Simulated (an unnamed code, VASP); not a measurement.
# Ag in VASP and in the unnamed code

Contents of POSCAR:

```
Ag
1.0
   -1.7218801600      1.7218801600      1.7881063200
    1.7218801600     -1.7218801600      1.7881063200
    1.7218801600      1.7218801600     -1.7881063200
Ag
1
Direct
    0.0000000000      0.0000000000      0.0000000000
```

Contents of INCAR.step1:

```
PREC     = Accurate       # precision mode
ENCUT    = 520            # plane-wave cutoff, eV
ISMEAR   = 0              # smearing method
SIGMA    = 0.15           # smearing width, eV
LREAL    = False          # projectors in reciprocal space
LASPH    = True           # aspherical terms in the spheres
NELM     = 80             # most SCF steps
NBANDS   = 12             # bands
GGA      = PE             # functional
ALGO     = Normal         # electronic algorithm
EDIFF    = 1E-4           # SCF threshold, eV
LWAVE    = True           # write WAVECAR
LCHARG   = False          # write CHGCAR
```

File INCAR.step2:

```
PREC     = Accurate       # precision mode
ENCUT    = 520            # plane-wave cutoff, eV
EDIFF    = 1E-6           # SCF threshold, eV
ISMEAR   = 0              # smearing method
SIGMA    = 0.15           # smearing width, eV
LREAL    = False          # projectors in reciprocal space
LASPH    = True           # aspherical terms in the spheres
NELM     = 80             # most SCF steps
ALGO     = Normal         # electronic algorithm
ISIF     = 2              # what is computed and relaxed
LWAVE    = False          # write WAVECAR
LCHARG   = False          # write CHGCAR
METAGGA  = R2SCAN         # meta-GGA
LMIXTAU  = True         
NBANDS   = 12             # bands
ISTART   = 1
```

KPOINTS

```
Automatic mesh
0
Gamma
  20 20 20
```

Input for the unnamed code:

```yaml
crystal:
  lattice:
    - [-1.72188016, 1.72188016, 1.78810632]
    - [1.72188016, -1.72188016, 1.78810632]
    - [1.72188016, 1.72188016, -1.78810632]
  atoms:
    - { symbol: Ag, position: [0.0, 0.0, 0.0] }
basis:
  ecutwfc: 650.0
kpoints:
  mp_grid: { grid: [20, 20, 20] }
hamiltonian:
  xc: r2scan
scf:
  occupations: { method: gaussian, width: 0.15 }
output:
  forces: true
  stress: true
  eigenvalues: true
```

Change from the starting cell: strain +0.040 along x and y, +0.080 along z, atoms carried along.

Alike in both runs: task single point; functional r2SCAN; k mesh 20 × 20 × 20; occupations gaussian, width 0.15 eV; no spin polarisation.

```csv
,VASP,unnamed code
version,VASP 6.6.1,unnamed code
potentials or method,"VASP PAW PBE potentials, release 64 (Ag)","scalar-relativistic, plane waves, PAW"
plane-wave cutoff (eV),520,650
valence electrons in the cell,11,19
```

```csv
,VASP,unnamed code,unnamed code less VASP
gap on the k mesh at the Fermi level (eV),none,none,-
pressure (GPa),-11.3,-11.3,+0.02
"traceless stress, the component that is largest in VASP (GPa)",0.15,0.15,-0.005
```

VASP's potentials were made for PBE, not for r2SCAN. A gap of «none» marks a metal or a gap that the smearing closes. The functional is the same, so the differences come from potentials, cutoffs and numerics. VASP's potentials hold 11 valence electrons a cell and the unnamed code's 19, so a difference there can come from the potentials and not from the codes.

Cost of the runs:

|  | VASP | unnamed code |
| --- | --- | --- |
| wall time | not given | 45 s |
| run on | 1 core | 1 thread |
| processor | Intel Xeon Platinum 8375C (Ice Lake) | AMD EPYC (Zen 3) |
| launch command | `mpirun -np 1 vasp_std > vasp.out` | `dft run input.yaml --threads 1 --pin off --max-ram 2560MiB --backend cpu --events-out ev --progress --plain --runs-dir out` |

Each time is that of a single run on a host shared with other jobs, which can slow it. A time includes anything else that the run computed. The unnamed code was a development build.
